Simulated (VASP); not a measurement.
# YHg2 (P1) in VASP: single point with LDA

Aim: the single point of YHg2 with LDA.

All numbers are computed with VASP 6.6.1; they aren't measurements. Logs are shortened: lines on timing, memory, paths and dates and some standing lists are left out, and cuts for length are marked.

### 1 The cell of the first run

The typed cell holds 3 atoms: a = 4.771 Å, b = 4.771 Å, c = 3.536 Å, α = 90.00°, β = 90.00°, γ = 120.00°.

### 2 Single point, LDA

The input, INCAR:

```
SYSTEM = YHg2
PREC     = Accurate       ! precision mode
ENCUT    = 520            ! plane-wave cutoff, eV
EDIFF    = 1E-7           ! SCF threshold, eV
ISMEAR   = -1             ! smearing method
SIGMA    = 0.08           ! smearing width, eV
LREAL    = .FALSE.        ! projectors in reciprocal space
LASPH    = .TRUE.         ! aspherical terms in the spheres
NELM     = 100            ! most SCF steps
ALGO     = Normal         ! electronic algorithm
ISIF     = 2              ! what is computed and relaxed
LWAVE    = .FALSE.        ! write WAVECAR
LCHARG   = .TRUE.         ! write CHGCAR
LELF     = .TRUE.         ! ELF
LVHAR    = .TRUE.       
NBANDS   = 24             ! bands
```

The input, KPOINTS:

```
regular mesh
0
G
  5 5 5
  0 0 0
```

The input, POSCAR:

```
YHg2
1.0
    4.7710000000      0.0000000000      0.0000000000
   -2.3855000000      4.1318072015      0.0000000000
    0.0000000000      0.0000000000      3.5360000000
Y Hg
1 2
Direct
    0.0022354311     -0.0001244008     -0.0109191176
    0.3282572456      0.6644796976      0.5073486991
    0.6725267867      0.3391177109      0.4936843891
```

Potentials or basis: VASP PAW LDA potentials, release 64 (Y_sv, Hg).

Run with:

```console
$ cat potpaw_LDA.64/Y_sv/POTCAR potpaw_LDA.64/Hg/POTCAR > POTCAR
$ mpirun -np 1 vasp_std > vasp.out
```

OUTCAR:

```text
SYSTEM = YHg2
   PREC = Accurate
   ENCUT = 520
   EDIFF = 1E-7
   ISMEAR = -1
   LREAL = .FALSE.
   LASPH = .TRUE.
   NELM = 100
   ISIF = 2

 ion  position               nearest neighbor table
   1  0.002  1.000  0.989-   2 3.22   2 3.23   3 3.24   3 3.26   2 3.26   3 3.27   3 3.28   3 3.29
                             2 3.29   3 3.29   2 3.30   2 3.33
   2  0.328  0.664  0.507-   3 2.71   3 2.77   3 2.79   1 3.22   1 3.23   1 3.26   1 3.29   1 3.30
                             1 3.33
   3  0.673  0.339  0.494-   2 2.71   2 2.77   2 2.79   1 3.24   1 3.26   1 3.27   1 3.28   1 3.29
                             1 3.29

  LATTYP: Found a hexagonal cell.
 ALAT       =     4.7710000000
 C/A-ratio  =     0.7411444142

  Lattice vectors:

 A1 = (   4.7710000000,   0.0000000000,   0.0000000000)
 A2 = (  -2.3855000000,   4.1318072015,   0.0000000000)
 A3 = (   0.0000000000,   0.0000000000,   3.5360000000)

Analysis of symmetry for initial positions (statically):
=====================================================================
 Subroutine PRICEL returns:
 Original cell was already a primitive cell.

 Routine SETGRP: Setting up the symmetry group for a
 hexagonal supercell.

 Subroutine GETGRP returns: Found  1 space group operations
 (whereof  1 operations were pure point group operations)
 out of a pool of 24 trial point group operations.

The static configuration has the point symmetry C_1 .

Analysis of symmetry for dynamics (positions and initial velocities):
=====================================================================
 Subroutine PRICEL returns:
 Original cell was already a primitive cell.

 Routine SETGRP: Setting up the symmetry group for a
 hexagonal supercell.

 Subroutine GETGRP returns: Found  1 space group operations
 (whereof  1 operations were pure point group operations)
 out of a pool of 24 trial point group operations.

The dynamic configuration has the point symmetry C_1 .

 Subroutine INISYM returns: Found  1 space group operations
 (whereof  1 operations are pure point group operations),
 and found     1 'primitive' translations

----------------------------------------------------------------------------------------

                                     Primitive cell

  volume of cell :      69.7046

  direct lattice vectors                    reciprocal lattice vectors
     4.771000000  0.000000000  0.000000000     0.209599665  0.121012423  0.000000000
    -2.385500000  4.131807202  0.000000000     0.000000000  0.242024846  0.000000000
     0.000000000  0.000000000  3.536000000     0.000000000  0.000000000  0.282805430

  length of vectors
     4.771000000  4.771000000  3.536000000     0.242024846  0.242024846  0.282805430

  position of ions in fractional coordinates (direct lattice)
     0.002235431  0.999875599  0.989080882
     0.328257246  0.664479698  0.507348699
     0.672526787  0.339117711  0.493684389

  ion indices of the primitive-cell ions
   primitive index   ion index
                 1           1
                 2           2
                 3           3

----------------------------------------------------------------------------------------

 KPOINTS: regular mesh

Automatic generation of k-mesh.
 Grid dimensions read from file:
 generate k-points for:    5    5    5

 Generating k-lattice:

  Cartesian coordinates                     Fractional coordinates (reciprocal lattice)
     0.041919933  0.024202485  0.000000000     0.200000000  0.000000000  0.000000000
     0.000000000  0.048404969  0.000000000     0.000000000  0.200000000  0.000000000
     0.000000000  0.000000000  0.056561086     0.000000000  0.000000000  0.200000000

  Length of vectors
     0.048404969  0.048404969  0.056561086

  Shift w.r.t. Gamma in fractional coordinates (k-lattice)
     0.000000000  0.000000000  0.000000000

 Subroutine IBZKPT returns following result:
 ===========================================

 Found     63 irreducible k-points:

 Following reciprocal coordinates:
            Coordinates               Weight
  0.000000  0.000000  0.000000      1.000000
  0.200000 -0.000000  0.000000      2.000000
  0.000000  0.200000  0.000000      2.000000
 -0.200000  0.200000  0.000000      2.000000
  0.400000 -0.000000  0.000000      2.000000
  0.000000  0.400000  0.000000      2.000000
[... 16 lines left out ...]
 -0.400000  0.400000  0.200000      2.000000
 -0.400000  0.000000  0.200000      2.000000
 [... further k-points ...]
   k-points           NKPTS =     63   k-points in BZ     NKDIM =     63   number of bands    NBANDS=     24
   number of dos      NEDOS =    301   number of ions     NIONS =      3
   total plane-waves  NPLWV =  36288
   dimension x,y,z NGX =    36 NGY =   36 NGZ =   28
   dimension x,y,z NGXF=    72 NGYF=   72 NGZF=   56
   ions per type =               1   2
   NGX,Y,Z   is equivalent  to a cutoff of  12.54, 12.54, 13.16 a.u.
   NGXF,Y,Z  is equivalent  to a cutoff of  25.09, 25.09, 26.33 a.u.
 SYSTEM =  YHg2
   PREC   = accura    normal or accurate (medium, high low for compatibility)
   ISTART =      0    job   : 0-new  1-cont  2-samecut
   ICHARG =      2    charge: 1-file 2-atom 10-const
   ISPIN  =      1    spin polarized calculation?
   LNONCOLLINEAR =      F non collinear calculations
   LSORBIT =      F    spin-orbit coupling
   LASPH  =      T    aspherical Exc in radial PAW
   ENCUT  =  520.0 eV  38.22 Ry    6.18 a.u.   8.87  8.87  6.57*2*pi/ulx,y,z
   NELM   =    100;   NELMIN=  2; NELMDL= -5     # of ELM steps
   EDIFF  = 0.1E-06   stopping-criterion for ELM
   LREAL  =      F    real-space projection
   EDIFFG = 0.1E-05   stopping-criterion for IOM
   NSW    =      0    number of steps for IOM
   IBRION =     -1    ionic relax: 0-MD 1-quasi-New 2-CG
   NFREE  =      0    steps in history (QN), initial steepest desc. (CG)
   ISIF   =      2    stress and relaxation
   ISYM   =      2    0-nonsym 1-usesym 2-fastsym
   POTIM  = 0.5000    time-step for ionic-motion
   TEBEG  =    0.0;   TEEND  =   0.0 temperature during run
   PSTRESS=    0.0 pullay stress
   NELECT =      35.0000    total number of electrons
   NUPDOWN=      -1.0000    fix difference up-down
   EMIN   =  10.00;   EMAX   =-10.00  energy-range for DOS
   EFERMI =   0.00;   METHOD = LEGACY
   ISMEAR =    -1;   SIGMA  =   0.08  broadening in eV -4-tet -1-fermi 0-gaus
   EFERMI_NEDOS =   21; number of points for ismear=-14 and -15
   IALGO  =     38    algorithm
   IMIX   =      4    mixing-type and parameters
     AMIX     =   0.40;   BMIX     =  1.00
     AMIX_MAG =   1.60;   BMIX_MAG =  1.00
  volume/ion in A,a.u.               =      23.23       156.80
  Fermi-wavevector in a.u.,A,eV,Ry     =   1.301199  2.458909 23.036268  1.693118
  Thomas-Fermi vector in A             =   2.432348
   LORBIT       =      0    0 simple, 1 ext, 2 COOP (PROOUT), +10 PAW based schemes
   GGA     = CA    functional components
   LHFCALC =     F    Hartree Fock is set to
   AEXX    =    0.0000 exact exchange contribution
   IVDW    =     0    specifies the selected vdW correction
   LEPSILON=     F    determine dielectric tensor
   LRPA    =     F    only Hartree local field effects (RPA)
 non-spin polarized calculation
  energy-cutoff  :      520.00
  volume of cell :       69.70
 maximum number of plane-waves:      1891
   NGX = 17   NGY = 17   NGZ = 13

 number of electron      34.9999998 magnetization

 Free energy of the ion-electron system (eV)
  ---------------------------------------------------
  ext. energy  EPLUGINS =         0.00000000
  ---------------------------------------------------
  free energy    TOTEN  =       -10.60079669 eV

  energy without entropy =      -10.56544278  energy(sigma->0) =      -10.58311974

 E-fermi :   3.9041     XC(G=0): -11.2076

 val. band max:        3.8946473189   @ k =   0.0000  -0.2000   0.4000
 cond. band min:       3.9148019304   @ k =  -0.2000   0.0000   0.4000
 fundamental gap:      0.0201546115
 Fermi energy:         3.9041414934

 k-point     1 :       0.0000    0.0000    0.0000
  band No.  band energies     occupation
      1     -39.0490      2.00000
      2     -19.1623      2.00000
      3     -19.1556      2.00000
      4     -18.9927      2.00000
      5      -5.3767      2.00000
      6      -4.1989      2.00000
[... 16 lines left out ...]
     23       8.6567      0.00000
     24       8.8660      0.00000

 k-point     2 :       0.2000   -0.0000    0.0000
  band No.  band energies     occupation
      1     -39.0486      2.00000
      2     -19.1673      2.00000
      3     -19.1634      2.00000
      4     -18.9929      2.00000
      5      -5.0242      2.00000
      6      -4.3139      2.00000
[... 16 lines left out ...]
     23       7.4402      0.00000
     24       9.9362      0.00000

 k-point     3 :       0.0000    0.2000    0.0000
  band No.  band energies     occupation
      1     -39.0486      2.00000
      2     -19.1733      2.00000
      3     -19.1576      2.00000
      4     -18.9929      2.00000
      5      -5.0320      2.00000
      6      -4.2788      2.00000
[... 16 lines left out ...]
     23       7.5457      0.00000
     24       9.9646      0.00000

 k-point     4 :      -0.2000    0.2000    0.0000
  band No.  band energies     occupation
      1     -39.0486      2.00000
      2     -19.1722      2.00000
      3     -19.1587      2.00000
      4     -18.9929      2.00000
      5      -5.0297      2.00000
      6      -4.2960      2.00000
[... 16 lines left out ...]
     23       7.5235      0.00000
     24       9.9571      0.00000

 k-point     5 :       0.4000   -0.0000    0.0000
  band No.  band energies     occupation
      1     -39.0480      2.00000
      2     -19.1849      2.00000
      3     -19.1660      2.00000
      4     -18.9932      2.00000
      5      -4.8308      2.00000
      6      -4.5063      2.00000
[... 451 lines left out ...]
 k-point    22 :       0.0000    0.4000    0.2000
  band No.  band energies     occupation
      1     -39.0389      2.00000
      2     -19.1734      2.00000
      3     -19.1471      2.00000
      4     -19.1182      2.00000
      5      -4.6826      2.00000
      6      -4.4963      2.00000
[... 16 lines left out ...]
     23       8.0545      0.00000
     24       9.6250      0.00000

 k-point    23 :      -0.4000    0.4000    0.2000
  band No.  band energies     occupation
      1     -39.0389      2.00000
      2     -19.1720      2.00000
      3     -19.1483      2.00000
      4     -19.1182      2.00000
      5      -4.7175      2.00000
      6      -4.5223      2.00000
[... 16 lines left out ...]
     23       8.0894      0.00000
     24       9.6367      0.00000

 k-point    24 :      -0.4000    0.0000    0.2000
  band No.  band energies     occupation
      1     -39.0389      2.00000
      2     -19.1672      2.00000
      3     -19.1529      2.00000
      4     -19.1183      2.00000
      5      -4.8029      2.00000
      6      -4.5075      2.00000
[... 16 lines left out ...]
     23       8.0855      0.00000
     24       9.6329      0.00000

 [... further k-points ...]

------------------------ aborting loop because EDIFF is reached ----------------------------------------

  FORCE on cell =-STRESS in cart. coord.  units (eV):
  Direction    XX          YY          ZZ          XY          YZ          ZX
  --------------------------------------------------------------------------------------
  -------------------------------------------------------------------------------------
  Total        0.1794266     -0.2860499     -2.1409212      0.2478609      0.0082324     -0.0006670
  in kB        4.1241611     -6.5749229    -49.2095680      5.6971402      0.1892234     -0.0153316
  external PRESSURE =     -17.2201099 kB  Pullay stress =       0.0000000 kB

 VOLUME and BASIS-vectors are now :
 -----------------------------------------------------------------------------
  energy-cutoff  :      520.00
  volume of cell :       69.70
      direct lattice vectors                 reciprocal lattice vectors
     4.771000000  0.000000000  0.000000000     0.209599665  0.121012423  0.000000000
    -2.385500000  4.131807202  0.000000000     0.000000000  0.242024846  0.000000000
     0.000000000  0.000000000  3.536000000     0.000000000  0.000000000  0.282805430

 POSITION                                       TOTAL-FORCE (eV/Angst)
 -----------------------------------------------------------------------------------
     -2.37454      4.13129      3.49739        -0.042107      0.027541      0.099798
     -0.01900      2.74550      1.79399         0.300208      0.241549     -0.068361
      2.39966      1.40117      1.74567        -0.258100     -0.269090     -0.031437
 -----------------------------------------------------------------------------------
    total drift:                                0.000102      0.000015     -0.000014

  FREE ENERGIE OF THE ION-ELECTRON SYSTEM (eV)
  ---------------------------------------------------
  free  energy   TOTEN  =       -10.6007966943 eV

  energy  without entropy=      -10.5654427789  energy(sigma->0) =      -10.58311974
```

Wall time 2.2 min (1 thread of Intel Xeon Platinum 8259CL at 2.50GHz (Skylake/Cascade Lake), shared host); peak memory 0.24 GiB.

Results:

- Free energy: -10.6008 eV
- Pressure: -1.7 GPa
- Largest force: 0.391 eV/Å
- Band gap on the k mesh: zero (an odd number of electrons rules out a gap without spin polarisation)

Forces in eV/Å, atoms in the order of the input:
```
Y   -0.042  0.028  0.100
Hg   0.300  0.242 -0.068
Hg  -0.258 -0.269 -0.031
```

Levels at points of the mesh, in eV from the Fermi level:
```tsv
k point	band 13	band 14	band 15	band 16	band 17	band 18	band 19	band 20	band 21	band 22
(0.00, 0.00, 0.00)	-7.21	-6.83	-6.73	-0.83	-0.75	-0.03	0.74	3.26	3.28	4.57
```

Caveat: spin-orbit coupling is left out, which moves the levels of the heavy elements.
